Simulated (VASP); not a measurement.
# Si5PdW (Pmmm) in VASP: further runs, part 2 of 2

VASP 6.6.1. The steps go on from the part before.

**4. Single point, PBE**

File INCAR:

```
SYSTEM = Si5PdW
PREC = Accurate ; ENCUT = 500
EDIFF = 1E-6 ; ISMEAR = 0
SIGMA = 0.1 ; LREAL = .False.
LASPH = .True. ; NELM = 120
ALGO = Normal ; ISIF = 2
LWAVE = .False. ; LCHARG = .False.
GGA = PE ; NBANDS = 31
GGA_COMPAT = .False.
```

File KPOINTS:

```
Automatic mesh
0
Gamma
  6 4 4
  0 0 0
```

File POSCAR:

```
Si5PdW
1.0
    3.3760146500      0.0000000000      0.0000000000
    0.0000000000      4.2330708977      0.0000000000
    0.0000000000      0.0000000000      7.2611837704
Si Pd W
5 1 1
Direct
    0.0000000000      0.5000000000      0.2454875631
    0.0000000000      0.5000000000      0.7545124369
    0.5000000000      0.0000000000      0.2868824839
    0.5000000000      0.0000000000      0.7131175161
    0.5000000000      0.5000000000      0.0000000000
    0.5000000000      0.5000000000      0.5000000000
    0.0000000000      0.0000000000      0.0000000000
```

Potentials or basis: VASP PAW PBE potentials, release 64 (Si, Pd, W_sv).

Started as:

```sh
> cat potpaw_PBE.64/Si/POTCAR potpaw_PBE.64/Pd/POTCAR potpaw_PBE.64/W_sv/POTCAR > POTCAR
> mpirun -np 1 vasp_std > vasp.out
```

OUTCAR:

```text
SYSTEM = Si5PdW
   PREC = Accurate
   ENCUT = 500
   EDIFF = 1E-6
   ISMEAR = 0
   LREAL = .False.
   LASPH = .True.
   NELM = 120
   ISIF = 2
   GGA = PE

 ion  position               nearest neighbor table
   1  0.000  0.500  0.245-   5 2.45   5 2.45   6 2.50   6 2.50   3 2.72   3 2.72   3 2.72   3 2.72
                             7 2.77   7 2.77
   2  0.000  0.500  0.755-   5 2.45   5 2.45   6 2.50   6 2.50   4 2.72   4 2.72   4 2.72   4 2.72
                             7 2.77   7 2.77
   3  0.500  0.000  0.287-   6 2.62   6 2.62   7 2.68   7 2.68   1 2.72   1 2.72   1 2.72   1 2.72
                             5 2.97   5 2.97   4 3.09
   4  0.500  0.000  0.713-   6 2.62   6 2.62   7 2.68   7 2.68   2 2.72   2 2.72   2 2.72   2 2.72
                             5 2.97   5 2.97   3 3.09
   5  0.500  0.500  0.000-   1 2.45   2 2.45   1 2.45   2 2.45   7 2.71   7 2.71   7 2.71   7 2.71
                             3 2.97   3 2.97   4 2.97   4 2.97
   6  0.500  0.500  0.500-   1 2.50   2 2.50   1 2.50   2 2.50   3 2.62   4 2.62   3 2.62   4 2.62

   7  0.000  0.000  0.000-   3 2.68   4 2.68   3 2.68   4 2.68   5 2.71   5 2.71   5 2.71   5 2.71
                             1 2.77   1 2.77   2 2.77   2 2.77

  LATTYP: Found a simple orthorhombic cell.
 ALAT       =     3.3760146500
 B/A-ratio  =     1.2538662703
 C/A-ratio  =     2.1508152432

  Lattice vectors:

 A1 = (   3.3760146500,   0.0000000000,   0.0000000000)
 A2 = (   0.0000000000,   4.2330708977,   0.0000000000)
 A3 = (   0.0000000000,   0.0000000000,   7.2611837704)

Analysis of symmetry for initial positions (statically):
=====================================================================
 Subroutine PRICEL returns:
 Original cell was already a primitive cell.

 Routine SETGRP: Setting up the symmetry group for a
 simple orthorhombic supercell.

 Subroutine GETGRP returns: Found  8 space group operations
 (whereof  8 operations were pure point group operations)
 out of a pool of  8 trial point group operations.

The static configuration has the point symmetry D_2h.

Analysis of symmetry for dynamics (positions and initial velocities):
=====================================================================
 Subroutine PRICEL returns:
 Original cell was already a primitive cell.

 Routine SETGRP: Setting up the symmetry group for a
 simple orthorhombic supercell.

 Subroutine GETGRP returns: Found  8 space group operations
 (whereof  8 operations were pure point group operations)
 out of a pool of  8 trial point group operations.

The dynamic configuration has the point symmetry D_2h.

 Subroutine INISYM returns: Found  8 space group operations
 (whereof  8 operations are pure point group operations),
 and found     1 'primitive' translations

----------------------------------------------------------------------------------------

                                     Primitive cell

  volume of cell :     103.7689

  direct lattice vectors                    reciprocal lattice vectors
     3.376014650  0.000000000  0.000000000     0.296207245  0.000000000  0.000000000
     0.000000000  4.233070898  0.000000000     0.000000000  0.236235117  0.000000000
     0.000000000  0.000000000  7.261183770     0.000000000  0.000000000  0.137718591

  length of vectors
[... 54 lines left out ...]
  0.166667  0.250000  0.000000      4.000000
[... 16 lines left out ...]
  0.333333  0.500000  0.250000      4.000000
  0.500000  0.500000  0.250000      2.000000
 [... further k-points ...]
   k-points           NKPTS =     36   k-points in BZ     NKDIM =     36   number of bands    NBANDS=     31
   number of dos      NEDOS =    301   number of ions     NIONS =      7
   total plane-waves  NPLWV =  48384
   dimension x,y,z NGX =    28 NGY =   32 NGZ =   54
   dimension x,y,z NGXF=    56 NGYF=   64 NGZF=  108
   ions per type =               5   1   1
   NGX,Y,Z   is equivalent  to a cutoff of  13.79, 12.57, 12.36 a.u.
   NGXF,Y,Z  is equivalent  to a cutoff of  27.58, 25.13, 24.73 a.u.
 SYSTEM =  Si5PdW
   PREC   = accura    normal or accurate (medium, high low for compatibility)
   ISTART =      0    job   : 0-new  1-cont  2-samecut
   ICHARG =      2    charge: 1-file 2-atom 10-const
   ISPIN  =      1    spin polarized calculation?
   LNONCOLLINEAR =      F non collinear calculations
   LSORBIT =      F    spin-orbit coupling
   LASPH  =      T    aspherical Exc in radial PAW
   ENCUT  =  500.0 eV  36.75 Ry    6.06 a.u.   6.16  7.72 13.24*2*pi/ulx,y,z
   NELM   =    120;   NELMIN=  2; NELMDL= -5     # of ELM steps
   EDIFF  = 0.1E-05   stopping-criterion for ELM
   LREAL  =      F    real-space projection
   EDIFFG = 0.1E-04   stopping-criterion for IOM
   NSW    =      0    number of steps for IOM
   IBRION =     -1    ionic relax: 0-MD 1-quasi-New 2-CG
   NFREE  =      0    steps in history (QN), initial steepest desc. (CG)
   ISIF   =      2    stress and relaxation
   ISYM   =      2    0-nonsym 1-usesym 2-fastsym
   POTIM  = 0.5000    time-step for ionic-motion
   TEBEG  =    0.0;   TEEND  =   0.0 temperature during run
   PSTRESS=    0.0 pullay stress
   NELECT =      44.0000    total number of electrons
   NUPDOWN=      -1.0000    fix difference up-down
   EMIN   =  10.00;   EMAX   =-10.00  energy-range for DOS
   EFERMI =   0.00;   METHOD = LEGACY
   ISMEAR =     0;   SIGMA  =   0.10  broadening in eV -4-tet -1-fermi 0-gaus
   EFERMI_NEDOS =   21; number of points for ismear=-14 and -15
   IALGO  =     38    algorithm
   IMIX   =      4    mixing-type and parameters
     AMIX     =   0.40;   BMIX     =  1.00
     AMIX_MAG =   1.60;   BMIX_MAG =  1.00
  volume/ion in A,a.u.               =      14.82       100.04
  Fermi-wavevector in a.u.,A,eV,Ry     =   1.229900  2.324175 20.580922  1.512655
  Thomas-Fermi vector in A             =   2.364770
   LORBIT       =      0    0 simple, 1 ext, 2 COOP (PROOUT), +10 PAW based schemes
   GGA     = PE    functional components
   LHFCALC =     F    Hartree Fock is set to
   AEXX    =    0.0000 exact exchange contribution
   IVDW    =     0    specifies the selected vdW correction
   LEPSILON=     F    determine dielectric tensor
   LRPA    =     F    only Hartree local field effects (RPA)
 non-spin polarized calculation
 Gauss-broadening in eV      SIGMA  =   0.10
  energy-cutoff  :      500.00
  volume of cell :      103.77
 maximum number of plane-waves:      2664
 NGX is ok and might be reduce to    28

 number of electron      43.9999993 magnetization

 Free energy of the ion-electron system (eV)
  ---------------------------------------------------
  ext. energy  EPLUGINS =         0.00000000
  ---------------------------------------------------
  free energy    TOTEN  =       -45.13216965 eV

  energy without entropy =      -45.11615991  energy(sigma->0) =      -45.12416478

 E-fermi :  10.4152     XC(G=0): -11.7081

 val. band max:       10.4128070308   @ k =   0.3333   0.2500   0.0000
 cond. band min:      10.4264897961   @ k =   0.3333   0.5000   0.2500
 fundamental gap:      0.0136827653
 Fermi energy:        10.4151762317

 k-point     1 :       0.0000    0.0000    0.0000
  band No.  band energies     occupation
      1     -63.8131      2.00000
      2     -28.0705      2.00000
      3     -28.0643      2.00000
      4     -27.9948      2.00000
      5      -3.3874      2.00000
      6      -1.0079      2.00000
[... 805 lines left out ...]
     30      14.9767      0.00000
     31      16.1935      0.00000

 [... further k-points ...]

------------------------ aborting loop because EDIFF is reached ----------------------------------------

  FORCE on cell =-STRESS in cart. coord.  units (eV):
  Direction    XX          YY          ZZ          XY          YZ          ZX
  --------------------------------------------------------------------------------------
  -------------------------------------------------------------------------------------
  Total       -0.7721172      1.0672891      0.0538004      0.0000000      0.0000000      0.0000000
  in kB      -11.9213797     16.4787920      0.8306710      0.0000000      0.0000000      0.0000000
  external PRESSURE =       1.7960278 kB  Pullay stress =       0.0000000 kB

 VOLUME and BASIS-vectors are now :
 -----------------------------------------------------------------------------
  energy-cutoff  :      500.00
  volume of cell :      103.77
      direct lattice vectors                 reciprocal lattice vectors
     3.376014650  0.000000000  0.000000000     0.296207245  0.000000000  0.000000000
     0.000000000  4.233070898  0.000000000     0.000000000  0.236235117  0.000000000
     0.000000000  0.000000000  7.261183770     0.000000000  0.000000000  0.137718591

 POSITION                                       TOTAL-FORCE (eV/Angst)
 -----------------------------------------------------------------------------------
      0.00000      2.11654      1.78253         0.000000     -0.000000     -0.076093
      0.00000      2.11654      5.47865         0.000000      0.000000      0.076093
      1.68801      0.00000      2.08311         0.000000     -0.000000     -0.031866
      1.68801      0.00000      5.17808         0.000000     -0.000000      0.031866
      1.68801      2.11654      0.00000         0.000000     -0.000000     -0.000000
      1.68801      2.11654      3.63059         0.000000     -0.000000     -0.000000
      0.00000      0.00000      0.00000         0.000000     -0.000000     -0.000000
 -----------------------------------------------------------------------------------
    total drift:                               -0.000000      0.000000      0.000000

  FREE ENERGIE OF THE ION-ELECTRON SYSTEM (eV)
  ---------------------------------------------------
  free  energy   TOTEN  =       -45.1321696492 eV

  energy  without entropy=      -45.1161599097  energy(sigma->0) =      -45.12416478
```

Wall time 4.1 min (1 thread of Intel Xeon 8481C, shared host); peak memory 0.28 GiB.

Results:

| Quantity | Value |
| --- | --- |
| Free energy | -45.1322 eV |
| Pressure | 0.2 GPa |
| Largest force | 0.076 eV/Å |
| Band gap on the k mesh | zero (bands 22 and 23 overlap by 2.32 eV) |

Forces in eV/Å, atoms in the order of the input:
```
Si   0.000  0.000 -0.076
Si   0.000  0.000  0.076
Si   0.000  0.000 -0.032
Si   0.000  0.000  0.032
Si   0.000  0.000  0.000
Pd   0.000  0.000  0.000
W    0.000  0.000  0.000
```

Stress tensor (GPa, compression positive):
```
-1.19  0.00  0.00
 0.00  1.65  0.00
 0.00  0.00  0.08
```

Levels at points of the mesh, in eV from the Fermi level:
| k point | band 18 | band 19 | band 20 | band 21 | band 22 | band 23 | band 24 | band 25 | band 26 | band 27 |
| --- | --- | --- | --- | --- | --- | --- | --- | --- | --- | --- |
| (0.00, 0.00, 0.00) | -2.23 | -2.14 | -1.99 | -0.76 | -0.67 | 0.20 | 1.93 | 2.15 | 2.23 | 2.54 |
| (0.50, 0.00, 0.00) | -2.45 | -2.36 | -1.55 | -1.50 | -0.89 | -0.42 | -0.30 | 0.50 | 1.66 | 1.91 |
| (0.00, 0.50, 0.00) | -2.63 | -1.93 | -1.72 | 1.02 | 1.20 | 1.38 | 1.55 | 1.88 | 2.00 | 2.39 |
| (0.50, 0.50, 0.00) | -4.00 | -3.92 | -2.23 | -1.45 | 0.53 | 1.34 | 1.38 | 1.53 | 1.60 | 2.11 |
| (0.00, 0.00, 0.50) | -2.40 | -2.16 | -1.37 | -0.77 | -0.37 | 0.04 | 1.56 | 1.63 | 1.85 | 2.15 |
| (0.50, 0.00, 0.50) | -2.46 | -2.33 | -1.81 | -1.40 | -1.18 | -1.12 | -0.26 | 1.32 | 1.92 | 2.45 |
| (0.00, 0.50, 0.50) | -2.97 | -2.05 | -1.62 | 0.45 | 0.95 | 1.14 | 1.26 | 1.48 | 2.79 | 3.34 |
| (0.50, 0.50, 0.50) | -3.05 | -2.89 | -2.83 | -1.47 | -0.53 | -0.28 | -0.01 | 1.69 | 1.89 | 2.67 |

Caveat: the k points lie up to 0.37 Å⁻¹ apart, too coarse for converged energies and pressures of a metal; spin-orbit coupling is left out, which moves the levels of the heavy elements.

**5. Overview**

```tsv
cell	k mesh	cutoff (eV)	gap on the mesh (eV)	pressure (GPa)	largest force (eV/Å)
a = 3.370, b = 4.251, c = 7.252 Å, 7 atoms, atomic positions A	10 × 8 × 4	520	none	0.0	0.01
a = 3.402, b = 4.293, c = 7.326 Å, 7 atoms, atomic positions B	10 × 8 × 4	520	none	-4.0	-
a = 3.376, b = 4.233, c = 7.261 Å, 7 atoms, atomic positions C	6 × 4 × 4	500	none	0.2	0.08
```

Alike in all rows: task single point; level PBE; potentials or basis VASP PAW PBE potentials, release 64 (Si, Pd, W_sv); no spin polarisation; smearing gaussian 0.1 eV.

Caveats: some runs use coarse meshes; spin-orbit coupling is left out, which moves the levels of the heavy elements; the cell stands under tension (at least some runs).

Absolute energies hang on the potentials; compare differences alone.

The gap in the log of VASP goes by the Fermi energy; the results here count the filled bands.